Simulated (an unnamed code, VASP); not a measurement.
**TaTeS in VASP and in the unnamed code**

```
Ta S Te
1.0
     3.41619    0.00000    0.00000
    -1.70809    2.95850    0.00000
     0.00000    0.00000   32.00000
Ta S Te
1 1 1
Direct
  0.00000 0.00000 0.50546
  0.33333 0.66667 0.55087
  0.33333 0.66667 0.44368
```

Change from the starting cell: biaxial strain -0.020, atoms relaxed.

Alike in both runs: functional PBE; dispersion D3(BJ); k mesh 15 × 15 × 1; occupations gaussian, width 0.1 eV; no spin polarisation.

The unnamed code relaxed the structure, and its values are those at the end. VASP's run is a single point on that final structure, the one shown.

```csv
,VASP,unnamed code
version,VASP 6.6.1,unnamed code
potentials or method,"VASP PAW PBE potentials, release 64 (Ta_pv, S, Te)","scalar-relativistic, plane waves, PAW"
plane-wave cutoff (eV),400,420
valence electrons in the cell,23,35
```

|  | VASP | unnamed code | unnamed code less VASP |
| --- | --- | --- | --- |
| gap on the k mesh at the Fermi level (eV) | none | none | - |
| rms of the force components (eV/Å) | 0.008 | 0.000 | -0.0082 |

A gap of «none» marks a metal or a gap that the smearing closes. VASP's potentials hold 23 valence electrons a cell and the unnamed code's 35, so a difference there can come from the potentials and not from the codes. The unnamed code's warnings: stress scf threshold loose.

Spin-orbit coupling is off throughout.
